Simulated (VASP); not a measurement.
Crystal: HBr.

```
CELL_PARAMETERS angstrom
3.06000 -2.72000 0.00000
3.06000 2.72000 0.00000
0.00000 0.00000 5.61400
ATOMIC_POSITIONS crystal
H 0.92500 0.07500 0.82100
H 0.07500 0.92500 0.32100
Br 0.75000 0.25000 0.00000
Br 0.25000 0.75000 0.50000
```

```yaml
Program: VASP 6.6.1
Task: relaxation of cell and atoms
Functional: PBEsol
Potentials_or_basis: VASP PAW PBE potentials, release 64 (H, Br)
Cutoff: 500 eV
k_mesh: 6 × 6 × 4
Occupations: gaussian, width 0.1 eV
Spin: no spin polarisation
```

At the start: pressure 2.7 GPa; volume 23.36 Å³/atom.

Q: How do energy, volume and symmetry change on relaxing?

A: Over 23 steps the energy falls by 47.1 meV/atom and the volume is 21.22 Å³/atom (-9.2 %); space group Cmc2_1 (No. 36, to 0.1 Å) before and after.

Step by step:
```tsv
step	energy change (eV)	largest force (eV/Å)	pressure (GPa)	volume (Å³)
1	0.0000	1.8291	2.67	93.45
2	0.2181	2.0627	-4.53	98.80
3	-0.1200	0.1295	-0.54	95.23
4	-0.1202	0.1075	-0.44	95.16
5	-0.1202	0.1340	-0.38	95.13
6	-0.1256	0.1435	-0.35	94.46
7	-0.1409	0.1797	-0.20	92.44
8	-0.1642	0.2833	0.28	88.46
9	-0.1455	0.7338	2.34	80.71
10	-0.1688	0.4084	0.83	85.99
11	-0.1718	0.3550	0.74	85.79
12	-0.1784	0.2102	0.49	85.19
13	-0.1824	0.0817	0.08	83.99
14	-0.1825	0.0587	0.12	84.11
15	-0.1825	0.0522	0.13	84.15
16	-0.1827	0.0520	0.14	84.16
17	-0.1833	0.0517	0.16	84.18
18	-0.1844	0.0524	0.21	84.23
19	-0.1860	0.0591	0.31	84.32
20	-0.1866	0.1122	0.55	84.48
21	-0.1868	0.0837	0.47	84.43
22	-0.1872	0.0668	0.42	84.55
23	-0.1882	0.0415	0.28	84.90
```

Final structure:
```xyz
4
Lattice="3.1938 -2.5674 0.0000 3.1938 2.5674 0.0000 0.0000 0.0000 5.1767" Properties=species:S:1:pos:R:3 pbc="T T T"
H     3.1938   -2.3296    4.1551
H     3.1938    2.3296    1.5667
Br    3.1938   -1.3220    0.0950
Br    3.1938    1.3220    2.6833
```

Caveat: this functional lacks dispersion, which holds the molecules together, so the pressure and a relaxed volume are unreliable; the PAW data sets were made with another functional, which shifts forces and pressure a little; the relaxation stopped at a loose force limit of 0.05 eV/Å, so its end isn't a converged minimum.

Time and hardware: the PBEsol cell relaxation behind this (4 atoms in its input) took 8.5 min on one MPI rank of Intel Xeon (Emerald Rapids). Command: `mpirun -np 1 vasp_std > vasp.out`. The host was shared, so the time is rough.
